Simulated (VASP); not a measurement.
A run of VASP 6.6.1:

The input POSCAR:

```
Zr2Ge2Se
1.0
    3.7848010000      0.0015140000      0.0062810000
    0.0015140000      3.8052760000     -0.0075100000
    0.0139200000     -0.0166430000      8.3228220000
Ge Zr Se
2 2 1
Direct
    0.9999180000      0.0479040000      0.0356960000
    0.4984000000      0.4891280000      0.9820940000
    0.9542090000      0.5313920000      0.2892150000
    0.4907070000      0.0811310000      0.7174310000
    0.5166340000      0.9085860000      0.3707110000
```

File INCAR.step1:

```
SYSTEM = Zr2Ge2Se
PREC = Accurate ; ENCUT = 410
EDIFF = 1E-6 ; ISMEAR = -1
SIGMA = 0.1 ; LREAL = .False.
LASPH = .True. ; NELM = 120
ALGO = Normal ; ISIF = 2
LWAVE = .False. ; LCHARG = .True.
LMAXMIX = 4 ; GGA = B5
ALDAX = 1.0 ; AGGAX = 1.0
AGGAC = 1.0 ; ALDAC = 0.0
NBANDS = 37 ; GGA_COMPAT = .False.
NEDOS = 2001 ; LORBIT = 11
```

Contents of KPOINTS.step1:

```
regular mesh
0
Gamma
  5 5 2
  0 0 0
```

File INCAR.step2:

```
SYSTEM = Zr2Ge2Se
PREC = Accurate ; ENCUT = 410
EDIFF = 1E-6 ; ISMEAR = -5
SIGMA = 0.1 ; LREAL = .False.
LASPH = .True. ; NELM = 120
ALGO = Normal ; ISIF = 2
LWAVE = .False. ; LCHARG = .False.
LMAXMIX = 4 ; GGA = B5
ALDAX = 1.0 ; AGGAX = 1.0
AGGAC = 1.0 ; ALDAC = 0.0
LORBIT = 11 ; NBANDS = 37
NEDOS = 2001 ; ICHARG = 11
GGA_COMPAT = .False.
```

The input KPOINTS.step2:

```
regular mesh
0
Gamma
  8 8 3
  0 0 0
```

Potentials or basis: VASP PAW PBE potentials, release 64 (Ge_d, Zr_sv, Se).

Run with:

```console
$ cat potpaw_PBE.64/Ge_d/POTCAR potpaw_PBE.64/Zr_sv/POTCAR potpaw_PBE.64/Se/POTCAR > POTCAR
$ cp INCAR.step1 INCAR
$ cp KPOINTS.step1 KPOINTS
$ mpirun -np 1 vasp_std > vasp.out
$ cp INCAR.step2 INCAR
$ cp KPOINTS.step2 KPOINTS
$ mpirun -np 1 vasp_std > vasp.out
```

Hardware: 1 thread of Intel Xeon 8481C, with other jobs on the host.

Question: How long does it take, and how much memory?

Answer: Wall time 5.3 min on 1 thread of Intel Xeon 8481C (shared host), peak memory 0.4 GiB. Counts: k points 98.
